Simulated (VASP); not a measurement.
Set up this calculation in VASP 6.6.1, as the native input.

```
Task                   : single point
Functional             : PBE
Potentials or basis    : VASP PAW PBE potentials, release 64 (Co_sv, O)
Cutoff                 : 700 eV
k mesh                 : 12 × 12 × 12
Occupations            : gaussian, width 0.02 eV
Spin                   : no spin polarisation
Hubbard terms          : Co d U = 3.32 eV
Dipole correction      : no
Further INCAR settings : ALGO = Normal; EDIFF = 1e-06; NBANDS = 18
```

The structure of CoO lies in POSCAR:

```
CoO
1.0
   -1.5080001529      1.5080001529      2.1072499549
    1.5080001529     -1.5080001529      2.1072499549
    1.5080001529      1.5080001529     -2.1072499549
Co O
1 1
Direct
    0.0000000000      0.0000000000      0.0000000000
    0.5000000000      0.5000000000      0.0000000000
```

The input as run:

INCAR

```
PREC     = Accurate       # precision mode
ENCUT    = 700            # plane-wave cutoff, eV
EDIFF    = 1E-6           # SCF threshold, eV
ISMEAR   = 0              # smearing method
SIGMA    = 0.02           # smearing width, eV
LREAL    = False          # projectors in reciprocal space
LASPH    = True           # aspherical terms in the spheres
NELM     = 200            # most SCF steps
ALGO     = Normal         # electronic algorithm
ISIF     = 2              # what is computed and relaxed
LWAVE    = False          # write WAVECAR
LCHARG   = True           # write CHGCAR
LMAXMIX  = 4              # l up to which the mixer works
LDAU     = True           # DFT+U
LDAUTYPE = 2            
LDAUL    = 2 -1           # shell
LDAUU    = 3.32 0         # U, eV
LDAUJ    = 0 0          
LDAUPRINT= 1            
GGA      = PE             # functional
LELF     = True           # ELF
LVHAR    = True         
NBANDS   = 18             # bands
GGA_COMPAT= False
```

KPOINTS

```
regular mesh
0
Gamma
  12 12 12
```

Potentials or basis: VASP PAW PBE potentials, release 64 (Co_sv, O).

Command:

```bash
$ cat potpaw_PBE.64/Co_sv/POTCAR potpaw_PBE.64/O/POTCAR > POTCAR
$ mpirun -np 1 vasp_std > vasp.out
```

It gave:

```
Pressure               : -18.3 GPa
Band gap on the k mesh : zero (an odd number of electrons rules out a gap without spin polarisation)
```

Caveat: the cell stands under tension; an odd number of electrons without spin polarisation forces a metal; a magnetic or distorted state may lie lower; the run has no spin polarisation; U without spin polarisation on a metal has little footing.

Run time: 46 s on 1 thread of Intel(R) Xeon(R) 6975P-C (Granite Rapids), with other jobs on the host, peak memory 0.22 GiB.
